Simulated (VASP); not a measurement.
Write the native input for VASP 6.6.1 that does the following.

```
Task                   : single point
Functional             : PBEsol
Potentials or basis    : VASP PAW PBE potentials, release 64 (Te, Sn_d)
Cutoff                 : 400 eV
k mesh                 : 1 × 1 × 1, shifted
Occupations            : fermi-dirac, width 0.05 eV
Spin                   : no spin polarisation
Dipole correction      : no
Further INCAR settings : LREAL = Auto; ALGO = Normal; EDIFF = 1e-06; NBANDS = 365; ISYM = -1
```

The structure of Sn33Te32 (a cell with a defect) lies in POSCAR:

```
Sn33Te32
1.0
   12.5689980000      0.0000000000      0.0000000000
    0.0000000000     12.5689980000      0.0000000000
    0.0000000000      0.0000000000     12.5689980000
Te Sn
32 33
Direct
    0.2511110000      0.9972350000      0.9972750000
    0.2526500000      0.0061190000      0.4962320000
    0.2610320000      0.4971200000      0.9923120000
    0.2263480000      0.5222270000      0.5150570000
    0.7507200000      0.9992370000      0.0014390000
    0.7526490000      0.9961160000      0.5014920000
    0.7587830000      0.4989230000      0.9990730000
    0.7457450000      0.4968430000      0.4989770000
    0.0009390000      0.2494450000      0.0008620000
    0.0045380000      0.2518930000      0.5017550000
    0.0021870000      0.7492890000      0.0021120000
    0.9972010000      0.7525480000      0.5024500000
    0.5018460000      0.2518470000      0.0044440000
    0.5106810000      0.2364230000      0.5105510000
    0.5025610000      0.7524840000      0.9970960000
    0.4985770000      0.7455980000      0.4984500000
    0.9974460000      0.9972510000      0.2510420000
    0.0016190000      0.9993110000      0.7506330000
    0.9922520000      0.4971340000      0.2608210000
    0.9992650000      0.4989870000      0.7586050000
    0.4963730000      0.0060940000      0.2525030000
    0.5016720000      0.9961480000      0.7525220000
    0.5149380000      0.5219180000      0.2265490000
    0.4991990000      0.4968790000      0.7457670000
    0.2392620000      0.2376690000      0.2392160000
    0.2544460000      0.2498650000      0.7473240000
    0.2528970000      0.7529930000      0.2528140000
    0.2495130000      0.7499460000      0.7530270000
    0.7473040000      0.2499240000      0.2543140000
    0.7537860000      0.2467020000      0.7536470000
    0.7531330000      0.7499900000      0.2493820000
    0.7496300000      0.7473800000      0.7494800000
    0.9989660000      0.9965770000      0.9988770000
    0.0022410000      0.0001340000      0.4988890000
    0.0039840000      0.4972140000      0.0038470000
    0.9931060000      0.5001000000      0.5062750000
    0.4989750000      0.0001860000      0.0021410000
    0.5051520000      0.9999710000      0.5050350000
    0.5063840000      0.5002190000      0.9932000000
    0.5133950000      0.5101420000      0.5134020000
    0.2476210000      0.2434300000      0.9974670000
    0.2502230000      0.2437470000      0.5058880000
    0.2499430000      0.7473570000      0.9992810000
    0.2488350000      0.7577340000      0.5030710000
    0.7490360000      0.2463580000      0.0012880000
    0.7526520000      0.2433010000      0.5023740000
    0.7500830000      0.7466600000      0.9982030000
    0.7500550000      0.7484840000      0.4984970000
    0.2459190000      0.9987000000      0.2457860000
    0.2493030000      0.9983450000      0.7475240000
    0.2218590000      0.5230090000      0.2218570000
    0.2490310000      0.4995970000      0.7506570000
    0.7476580000      0.9982930000      0.2491330000
    0.7503750000      0.9954910000      0.7502210000
    0.7505980000      0.4994970000      0.2488470000
    0.7521750000      0.4952740000      0.7520370000
    0.9975420000      0.2433480000      0.2474770000
    0.0014020000      0.2463860000      0.7488660000
    0.9993290000      0.7472830000      0.2498680000
    0.9983110000      0.7466700000      0.7499860000
    0.5058900000      0.2438280000      0.2500940000
    0.5024860000      0.2433720000      0.7525220000
    0.5031230000      0.7575420000      0.2487270000
    0.4986200000      0.7485620000      0.7499760000
    0.3615680000      0.4113030000      0.3620060000
```

The input as run:

INCAR

```
SYSTEM = Sn33Te32
PREC     = Accurate       ! precision mode
ENCUT    = 400            ! plane-wave cutoff, eV
EDIFF    = 1E-6           ! SCF threshold, eV
ISMEAR   = -1             ! smearing method
SIGMA    = 0.05           ! smearing width, eV
LREAL    = Auto         
LASPH    = .True.         ! aspherical terms in the spheres
NELM     = 120            ! most SCF steps
ALGO     = Normal         ! electronic algorithm
ISIF     = 2              ! what is computed and relaxed
LWAVE    = .False.        ! write WAVECAR
LCHARG   = .False.        ! write CHGCAR
GGA      = PS             ! functional
NBANDS   = 365            ! bands
ISYM     = -1           
GGA_COMPAT= .False.
```

KPOINTS

```
explicit points
1
Reciprocal
  0.25000000   0.25000000   0.25000000 1
```

Potentials or basis: VASP PAW PBE potentials, release 64 (Te, Sn_d).

Launch:

```bash
$ cat potpaw_PBE.64/Te/POTCAR potpaw_PBE.64/Sn_d/POTCAR > POTCAR
$ mpirun -np 1 vasp_std > vasp.out
```

It gave:

- Pressure: 1.5 GPa
- Largest force: 0.088 eV/Å

Caveat: the PAW data sets were made with another functional, which shifts forces and pressure a little.

Wall time 12 min on 1 thread of Intel(R) Xeon(R) 6975P-C (Granite Rapids), on a shared host, peak memory 1.2 GiB.
